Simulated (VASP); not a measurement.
# P (Pm-3m) in VASP: notebook

Runs on P. Level: r2SCAN. Tasks: single point.

Program: VASP 6.6.1. These are calculated values, not measurements. Logs are shortened: lines on timing, memory, paths and dates and some standing lists are left out, and cuts for length are marked.

### Step 1. The cell of the first run

Symmetry: Pm-3m, No. 221, cubic system. Conventional cell: a = 2.038 Å, b = 2.038 Å, c = 2.038 Å, α = 90.00°, β = 90.00°, γ = 90.00°. Within 2.7 Å of P (site symmetry m-3m) lie 6 P at 2.04 Å.

This isn't the form of P at room conditions, which is orthorhombic.

### Step 2. Single point, r2SCAN

POSCAR reads:

```
P
1.0
    2.0379728956      0.0000000000      0.0000000000
    0.0000000000      2.0379728956      0.0000000000
    0.0000000000      0.0000000000      2.0379728956
P
1
Direct
    0.0000000000      0.0000000000      0.0000000000
```

INCAR.step1 reads:

```
PREC = Accurate ; ENCUT = 550
ISMEAR = 0 ; SIGMA = 0.1
LREAL = False ; LASPH = True
NELM = 120 ; NBANDS = 8
GGA = PE ; ALGO = Normal
EDIFF = 1E-5 ; LWAVE = True
LCHARG = False ; GGA_COMPAT = False
```

INCAR.step2 reads:

```
PREC = Accurate ; ENCUT = 550
EDIFF = 1E-6 ; ISMEAR = 0
SIGMA = 0.1 ; LREAL = False
LASPH = True ; NELM = 120
ALGO = Normal ; ISIF = 2
LWAVE = False ; LCHARG = False
METAGGA = R2SCAN ; LMIXTAU = True
NBANDS = 8 ; ISTART = 1
GGA_COMPAT = False
```

KPOINTS reads:

```
Automatic mesh
0
Gamma
  20 20 20
```

Potentials or basis: VASP PAW PBE potentials, release 64 (P).

Command:

```sh
cat potpaw_PBE.64/P/POTCAR > POTCAR
cp INCAR.step1 INCAR
mpirun -np 1 vasp_std > vasp.out
cp INCAR.step2 INCAR
mpirun -np 1 vasp_std > vasp.out
```

OUTCAR:

```text
PREC = Accurate
   ENCUT = 550
   EDIFF = 1E-6
   ISMEAR = 0
   LREAL = False
   LASPH = True
   NELM = 120
   ISIF = 2
   METAGGA = R2SCAN
   ISTART = 1

 ion  position               nearest neighbor table
   1  0.000  0.000  0.000-

  LATTYP: Found a simple cubic cell.
 ALAT       =     2.0379728956

  Lattice vectors:

 A1 = (   2.0379728956,   0.0000000000,   0.0000000000)
 A2 = (   0.0000000000,   2.0379728956,   0.0000000000)
 A3 = (   0.0000000000,   0.0000000000,   2.0379728956)

Analysis of symmetry for initial positions (statically):
=====================================================================
 Subroutine PRICEL returns:
 Original cell was already a primitive cell.

 Routine SETGRP: Setting up the symmetry group for a
 simple cubic supercell.

 Subroutine GETGRP returns: Found 48 space group operations
 (whereof 48 operations were pure point group operations)
 out of a pool of 48 trial point group operations.

The static configuration has the point symmetry O_h .

Analysis of symmetry for dynamics (positions and initial velocities):
=====================================================================
 Subroutine PRICEL returns:
 Original cell was already a primitive cell.

 Routine SETGRP: Setting up the symmetry group for a
 simple cubic supercell.

 Subroutine GETGRP returns: Found 48 space group operations
 (whereof 48 operations were pure point group operations)
 out of a pool of 48 trial point group operations.

The dynamic configuration has the point symmetry O_h .

 Subroutine INISYM returns: Found 48 space group operations
 (whereof 48 operations are pure point group operations),
 and found     1 'primitive' translations

----------------------------------------------------------------------------------------

                                     Primitive cell

  volume of cell :       8.4644

  direct lattice vectors                    reciprocal lattice vectors
     2.037972896  0.000000000  0.000000000     0.490683660  0.000000000  0.000000000
     0.000000000  2.037972896  0.000000000     0.000000000  0.490683660  0.000000000
     0.000000000  0.000000000  2.037972896     0.000000000  0.000000000  0.490683660

  length of vectors
     2.037972896  2.037972896  2.037972896     0.490683660  0.490683660  0.490683660

  position of ions in fractional coordinates (direct lattice)
     0.000000000  0.000000000  0.000000000

[... 76 lines left out ...]
   LREAL  =      F    real-space projection
   EDIFFG = 0.1E-04   stopping-criterion for IOM
   NSW    =      0    number of steps for IOM
   IBRION =     -1    ionic relax: 0-MD 1-quasi-New 2-CG
   NFREE  =      0    steps in history (QN), initial steepest desc. (CG)
   ISIF   =      2    stress and relaxation
   ISYM   =      2    0-nonsym 1-usesym 2-fastsym
   POTIM  = 0.5000    time-step for ionic-motion
   TEBEG  =    0.0;   TEEND  =   0.0 temperature during run
   PSTRESS=    0.0 pullay stress
   NELECT =       5.0000    total number of electrons
   NUPDOWN=      -1.0000    fix difference up-down
   EMIN   =  10.00;   EMAX   =-10.00  energy-range for DOS
   EFERMI =   0.00;   METHOD = LEGACY
   ISMEAR =     0;   SIGMA  =   0.10  broadening in eV -4-tet -1-fermi 0-gaus
   EFERMI_NEDOS =   21; number of points for ismear=-14 and -15
   IALGO  =     38    algorithm
   IMIX   =      4    mixing-type and parameters
     AMIX     =   0.40;   BMIX     =  1.00
     AMIX_MAG =   1.60;   BMIX_MAG =  1.00
  volume/ion in A,a.u.               =       8.46        57.12
  Fermi-wavevector in a.u.,A,eV,Ry     =   1.373619  2.595764 25.671886  1.886830
  Thomas-Fermi vector in A             =   2.499120
   LORBIT       =      0    0 simple, 1 ext, 2 COOP (PROOUT), +10 PAW based schemes
   METAGGA = R2SCAN    functional components
   LHFCALC =     F    Hartree Fock is set to
   AEXX    =    0.0000 exact exchange contribution
   IVDW    =     0    specifies the selected vdW correction
   LEPSILON=     F    determine dielectric tensor
   LRPA    =     F    only Hartree local field effects (RPA)
 non-spin polarized calculation
 Gauss-broadening in eV      SIGMA  =   0.10
  energy-cutoff  :      550.00
  volume of cell :        8.46
 maximum number of plane-waves:       280
 NGX is ok and might be reduce to    16

 number of electron       4.9999999 magnetization

 Free energy of the ion-electron system (eV)
  ---------------------------------------------------
  ext. energy  EPLUGINS =         0.00000000
  ---------------------------------------------------
  free energy    TOTEN  =        -6.47521380 eV

  energy without entropy =       -6.47267149  energy(sigma->0) =       -6.47394264

 E-fermi :  18.7555     XC(G=0): -14.6823

 val. band max:       18.7532594405   @ k =   0.1500   0.0500   0.0000
 cond. band min:      18.7708465784   @ k =   0.1500   0.1000   0.0000
 fundamental gap:      0.0175871378
 Fermi energy:        18.7554658349

 k-point     1 :       0.0000    0.0000    0.0000
  band No.  band energies     occupation
      1      -5.2656      2.00000
      2      25.1389      0.00000
      3      25.1389      0.00000
      4      28.3869      0.00000
      5      28.3869      0.00000
      6      28.3869      0.00000
      7      43.4123      0.00000
      8      54.4617      0.00000
[... 243 lines left out ...]
 k-point    24 :       0.2000    0.1000    0.0000
  band No.  band energies     occupation
      1      -3.4884      2.00000
      2      16.4339      2.00000
      3      22.9601      0.00000
      4      29.8411      0.00000
      5      31.2559      0.00000
      6      37.9597      0.00000
      7      44.0975      0.00000
      8      47.7399      0.00000

 [... further k-points ...]

------------------------ aborting loop because EDIFF is reached ----------------------------------------

  FORCE on cell =-STRESS in cart. coord.  units (eV):
  Direction    XX          YY          ZZ          XY          YZ          ZX
  --------------------------------------------------------------------------------------
  -------------------------------------------------------------------------------------
  Total       10.3901735     10.3901735     10.3901735      0.0000000      0.0000000      0.0000000
  in kB     1966.7002321   1966.7002321   1966.7002321      0.0000000      0.0000000      0.0000000
  external PRESSURE =    1966.7002321 kB  Pullay stress =       0.0000000 kB

 VOLUME and BASIS-vectors are now :
 -----------------------------------------------------------------------------
  energy-cutoff  :      550.00
  volume of cell :        8.46
      direct lattice vectors                 reciprocal lattice vectors
     2.037972896  0.000000000  0.000000000     0.490683660  0.000000000  0.000000000
     0.000000000  2.037972896  0.000000000     0.000000000  0.490683660  0.000000000
     0.000000000  0.000000000  2.037972896     0.000000000  0.000000000  0.490683660

 POSITION                                       TOTAL-FORCE (eV/Angst)
 -----------------------------------------------------------------------------------
      0.00000      0.00000      0.00000         0.000000      0.000000      0.000000
 -----------------------------------------------------------------------------------
    total drift:                                0.000000     -0.000000     -0.000000

  FREE ENERGIE OF THE ION-ELECTRON SYSTEM (eV)
  ---------------------------------------------------
  free  energy   TOTEN  =        -6.4752137987 eV

  energy  without entropy=       -6.4726714852  energy(sigma->0) =       -6.47394264
```

OSZICAR.step1:

```text
N       E                     dE             d eps       ncg     rms          rms(c)
DAV:   1     0.196935821657E+01    0.19694E+01   -0.26668E+03  5448   0.505E+02
DAV:   2    -0.294801944202E+01   -0.49174E+01   -0.46341E+01  6704   0.508E+01
DAV:   3    -0.297080586988E+01   -0.22786E-01   -0.22772E-01  4968   0.379E+00
DAV:   4    -0.297082018108E+01   -0.14311E-04   -0.14311E-04  7232   0.960E-02
DAV:   5    -0.297082019222E+01   -0.11148E-07   -0.80213E-08  4968   0.122E-03    0.120E+01
DAV:   6    -0.292704687932E+01    0.43773E-01   -0.11629E-02  5392   0.595E-01    0.734E+00
DAV:   7    -0.290667316808E+01    0.20374E-01   -0.17427E-02  5288   0.779E-01    0.147E-01
DAV:   8    -0.290649268746E+01    0.18048E-03   -0.25020E-04  5320   0.113E-01    0.553E-02
DAV:   9    -0.290648121411E+01    0.11473E-04   -0.37502E-05  6160   0.369E-02    0.264E-02
DAV:  10    -0.290648158572E+01   -0.37161E-06   -0.15864E-06  2664   0.806E-03
   1 F= -.29064816E+01 E0= -.29055888E+01  d E =-.178560E-02
```

It took 53 s on 1 thread of Intel Xeon 8481C, shared host; peak memory 0.12 GiB.

Results:

```yaml
Free_energy: -6.4752 eV
Pressure: 196.7 GPa
Band_gap_on_the_k_mesh: zero (an odd number of electrons rules out a gap without spin polarisation)
```

Caveat: the cell stands under pressure; the PAW data sets were made with another functional, which shifts forces and pressure a little; an odd number of electrons without spin polarisation forces a metal; a magnetic or distorted state may lie lower.

### Step 3. Single point, r2SCAN

This run uses another cell than the first one, of 9.59 Å³/atom.

POSCAR reads:

```
P
1.0
    2.1246178178      0.0000000000      0.0000000000
    0.0000000000      2.1246178178      0.0000000000
    0.0000000000      0.0000000000      2.1246178178
P
1
Direct
    0.0000000000      0.0000000000      0.0000000000
```

INCAR.step1 reads:

```
SYSTEM = P
PREC = Accurate ; ENCUT = 550
ISMEAR = 0 ; SIGMA = 0.1
LREAL = .False. ; LASPH = .True.
NELM = 120 ; NBANDS = 8
GGA = PE ; ALGO = Normal
EDIFF = 1E-5 ; LWAVE = .True.
LCHARG = .False. ; GGA_COMPAT = .False.
```

INCAR.step2 reads:

```
SYSTEM = P
PREC = Accurate ; ENCUT = 550
EDIFF = 1E-6 ; ISMEAR = 0
SIGMA = 0.1 ; LREAL = .False.
LASPH = .True. ; NELM = 120
ALGO = Normal ; ISIF = 2
LWAVE = .False. ; LCHARG = .True.
METAGGA = R2SCAN ; LMIXTAU = .True.
LELF = .True. ; LVHAR = .True.
NBANDS = 8 ; ISTART = 1
GGA_COMPAT = .False.
```

KPOINTS reads:

```
regular mesh
0
Gamma
  20 20 20
  0 0 0
```

Potentials or basis: VASP PAW PBE potentials, release 64 (P).

Command:

```sh
cat potpaw_PBE.64/P/POTCAR > POTCAR
cp INCAR.step1 INCAR
mpirun -np 1 vasp_std > vasp.out
cp INCAR.step2 INCAR
mpirun -np 1 vasp_std > vasp.out
```

Run time: 25 s. Hardware: 1 thread of Intel Xeon 8481C, shared host; peak memory 0.12 GiB.

It converged, with:

- Free energy: -7.5615 eV
- Pressure: 117.8 GPa
- Band gap on the k mesh: zero (an odd number of electrons rules out a gap without spin polarisation)

Levels at points of the mesh, in eV from the Fermi level:
```csv
k point,band 1,band 2,band 3,band 4,band 5,band 6,band 7
"(0.00, 0.00, 0.00)",-22.37,6.49,6.49,8.36,8.36,8.36,22.15
"(0.50, 0.00, 0.00)",-15.24,-13.24,10.29,13.78,13.78,17.36,17.36
"(0.50, 0.50, 0.00)",-7.80,-7.80,-7.03,-1.75,19.25,21.21,21.21
"(0.50, 0.50, 0.50)",-2.53,-2.53,-2.53,3.33,3.33,3.33,5.58
```

Caveat: the cell stands under pressure; the PAW data sets were made with another functional, which shifts forces and pressure a little; an odd number of electrons without spin polarisation forces a metal; a magnetic or distorted state may lie lower.

### Step 4. Single point, r2SCAN

This run uses another cell than the first one, of 7.58 Å³/atom.

POSCAR reads:

```
P
1.0
    1.9645229754      0.0000000000      0.0000000000
    0.0000000000      1.9645229754      0.0000000000
    0.0000000000      0.0000000000      1.9645229754
P
1
Direct
    0.0000000000      0.0000000000      0.0000000000
```

INCAR.step1 reads:

```
SYSTEM = P
  ALGO = Normal
  EDIFF = 1E-5
  ENCUT = 550
  GGA = PE
  GGA_COMPAT = .FALSE.
  ISMEAR = 0
  LASPH = .TRUE.
  LCHARG = .FALSE.
  LREAL = .FALSE.
  LWAVE = .TRUE.
  NBANDS = 8
  NELM = 120
  PREC = Accurate
  SIGMA = 0.1
```

INCAR.step2 reads:

```
SYSTEM = P
  ALGO = Normal
  EDIFF = 1E-6
  ENCUT = 550
  GGA_COMPAT = .FALSE.
  ISIF = 2
  ISMEAR = 0
  ISTART = 1
  LASPH = .TRUE.
  LCHARG = .FALSE.
  LMIXTAU = .TRUE.
  LREAL = .FALSE.
  LWAVE = .FALSE.
  METAGGA = R2SCAN
  NBANDS = 8
  NELM = 120
  PREC = Accurate
  SIGMA = 0.1
```

KPOINTS reads:

```
k-points
0
G
  20 20 20
  0 0 0
```

Command:

```sh
cat potpaw_PBE.64/P/POTCAR > POTCAR
cp INCAR.step1 INCAR
mpirun -np 1 vasp_std > vasp.out
cp INCAR.step2 INCAR
mpirun -np 1 vasp_std > vasp.out
```

Run time: 25 s. Hardware: 1 thread of Intel Xeon (Emerald Rapids), shared host; peak memory 0.12 GiB.

It converged, with:

- Free energy: -5.1386 eV
- Pressure: 295.3 GPa
- Band gap on the k mesh: zero (an odd number of electrons rules out a gap without spin polarisation)

Levels at points of the mesh, in eV from the Fermi level:
```tsv
k point	band 1	band 2	band 3	band 4	band 5	band 6
(0.00, 0.00, 0.00)	-25.53	6.33	6.33	10.89	10.89	10.89
(0.50, 0.00, 0.00)	-16.55	-15.78	11.02	18.22	18.22	19.21
(0.50, 0.50, 0.00)	-8.82	-8.82	-6.10	-3.77	24.00	24.00
(0.50, 0.50, 0.50)	-1.93	-1.93	-1.93	2.32	2.32	2.32
```

Caveat: the cell stands under pressure; the PAW data sets were made with another functional, which shifts forces and pressure a little; an odd number of electrons without spin polarisation forces a metal; a magnetic or distorted state may lie lower.

### Step 5. The runs side by side

| cell | gap on the mesh (eV) | pressure (GPa) |
| --- | --- | --- |
| a = 2.038 Å, 1 atom | none | 196.7 |
| a = 2.125 Å, 1 atom | none | 117.8 |
| a = 1.965 Å, 1 atom | none | 295.3 |

Alike in all rows: task single point; level r2SCAN; potentials or basis VASP PAW PBE potentials, release 64 (P); no spin polarisation; k mesh 20 × 20 × 20; cutoff (eV) 550; smearing gaussian 0.1 eV.

Caveats: the cell stands under pressure; the PAW data sets were made with another functional, which shifts forces and pressure a little; an odd number of electrons without spin polarisation forces a metal; a magnetic or distorted state may lie lower.

Total energies depend on the potentials used, so only differences within one code and one set of settings carry meaning.

The gap in the log of VASP goes by the Fermi energy; the results here count the filled bands.